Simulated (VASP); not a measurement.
A run of VASP 6.6.1 is set up as follows.

Contents of INCAR:

```
SYSTEM = Cr
PREC = Accurate
ENCUT = 500
EDIFF = 1E-6
ISMEAR = -1
SIGMA = 0.1
LREAL = .False.
LASPH = .True.
NELM = 120
ALGO = Normal
ISIF = 2
LWAVE = .False.
LCHARG = .True.
GGA = B5
ALDAX = 1.0
AGGAX = 1.0
AGGAC = 1.0
ALDAC = 0.0
LELF = .True.
LVHAR = .True.
NBANDS = 12
GGA_COMPAT = .False.
```

The input KPOINTS:

```
Automatic mesh
0
Gamma
  8 8 8
  0 0 0
```

Contents of POSCAR:

```
Cr
1.0
   -1.4396587882      1.4396587882      1.4396587882
    1.4396587882     -1.4396587882      1.4396587882
    1.4396587882      1.4396587882     -1.4396587882
Cr
1
Direct
    0.0000000000      0.0000000000      0.0000000000
```

Potentials or basis: VASP PAW PBE potentials, release 64 (Cr_pv).

Command:

```console
$ cat potpaw_PBE.64/Cr_pv/POTCAR > POTCAR
$ mpirun -np 1 vasp_std > vasp.out
```

What does it give for the band gap on the k mesh?

Zero (band 6 reaches 13.25 eV, above the bottom of band 7 at 10.05 eV).

Predict the pressure.

0.3 GPa.

Caveat: the k points lie up to 0.39 Å⁻¹ apart; the PAW data sets were made with another functional, which shifts forces and pressure a little; the run has no spin polarisation. Spin polarisation is off, so any magnetic state and its effect on volume and gap are missing.

Run time: the BLYP single point behind this took 9.4 s of wall time on one MPI rank of Intel Xeon 8259CL. The host was shared with other jobs.
